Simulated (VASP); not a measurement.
Set up this calculation in VASP 6.6.1, as the native input.

```
Task                   : single point
Functional             : PBE
Potentials or basis    : VASP PAW PBE potentials, release 64 (Ba_sv)
Cutoff                 : 500 eV
k mesh                 : 6 × 6 × 6
Occupations            : fermi-dirac, width 0.1 eV
Spin                   : non-collinear spin, zero start, spin-orbit coupling
Starting moments       : [[0.0, 0.0, 0.0]] μB
Dipole correction      : no
Further INCAR settings : ALGO = Normal; EDIFF = 1e-06; NBANDS = 21
```

The structure of Ba lies in POSCAR:

```
Ba
1.0
    3.9177200000      0.0000000000      0.0000000000
    0.0000000000      3.9177200000      0.0000000000
    0.0000000000      0.0000000000      3.9177200000
Ba
1
Direct
    0.0000000000      0.0000000000      0.0000000000
```

This isn't the form of Ba at room conditions, which is bcc.

The input as run:

INCAR

```
SYSTEM = Ba
PREC = Accurate
ENCUT = 500
EDIFF = 1E-6
ISMEAR = -1
SIGMA = 0.1
LREAL = .False.
LASPH = .True.
NELM = 200
ALGO = Normal
ISIF = 2
LWAVE = .False.
LCHARG = .True.
MAGMOM = 0 0 0
LORBIT = 11
LSORBIT = .True.
GGA_COMPAT = .False.
LORBMOM = .True.
GGA = PE
LVHAR = .True.
NBANDS = 21
```

KPOINTS

```
Automatic mesh
0
Gamma
  6 6 6
  0 0 0
```

Potentials or basis: VASP PAW PBE potentials, release 64 (Ba_sv).

Command:

```sh
$ cat potpaw_PBE.64/Ba_sv/POTCAR > POTCAR
$ mpirun -np 1 vasp_ncl > vasp.out
```

Results of the run:

| Quantity | Value |
| --- | --- |
| Pressure | 0.3 GPa |
| Net moment | 0.00 μB per cell |
| Valence electrons inside the program's atomic spheres | Ba 7.94 |

It took 39 s on 1 thread of Intel(R) Xeon(R) Platinum 8259CL CPU @ 2.50GHz (Skylake/Cascade Lake) (shared host), peak memory 0.28 GiB.
